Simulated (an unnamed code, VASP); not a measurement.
## Ta4H3: VASP beside the unnamed code

```
Ta H
1.0
     3.21232   -3.80520    0.00000
     3.21232    3.80520    0.00000
     0.00000    0.00000    3.23874
Ta H
4 3
Direct
  0.73683 0.26317 0.50000
  0.75146 0.75146 0.00000
  0.26317 0.73683 0.50000
  0.24854 0.24854 0.00000
  0.00000 0.50000 0.00000
  0.00000 0.00000 0.50000
  0.50000 0.00000 0.00000
```

Change from the starting cell: species swapped into the Zr3Se4 type (Cmmm, No. 65).

Alike in both runs: functional PBE; k mesh 3 × 3 × 5; occupations gaussian, width 0.2 eV; no spin polarisation.

The unnamed code relaxed the structure, and its values are those at the end. VASP's run is a single point on that final structure, the one shown.

|  | VASP | unnamed code |
| --- | --- | --- |
| version | VASP 6.6.1 | unnamed code |
| potentials or method | VASP PAW PBE potentials, release 64 (Ta_pv, H) | scalar-relativistic, plane waves, PAW |
| plane-wave cutoff (eV) | 500 | 420 |
| valence electrons in the cell | 47 | 55 |

```tsv
	VASP	unnamed code	unnamed code less VASP
gap on the k mesh at the Fermi level (eV)	none	none	-
pressure (GPa)	0.1	0.0	-0.09
rms of the force components (eV/Å)	0.003	0.002	-0.0010
```

A gap of «none» marks a metal or a gap that the smearing closes. VASP's potentials hold 47 valence electrons a cell and the unnamed code's 55, so a difference there can come from the potentials and not from the codes.

The k mesh is coarse, so the values compare programs but aren't converged. Spin-orbit coupling is off throughout.

Time and hardware:

|  | VASP | unnamed code |
| --- | --- | --- |
| wall time | not given | 20 s |
| run on | 1 core | 1 thread |
| processor | Intel Xeon 8259CL | Intel Xeon Platinum 8488C (Sapphire Rapids) |
| launch command | `mpirun -np 1 vasp_std > vasp.out` | `dft run input.yaml --threads 1 --pin off --max-ram 2560MiB --backend cpu --events-out ev --progress --plain --runs-dir out` |

Each run was timed once on a host shared with other jobs, which can slow it. The unnamed code's time covers its whole relaxation, of 13 steps. The unnamed code was a development build. These times show the scale of the cost.
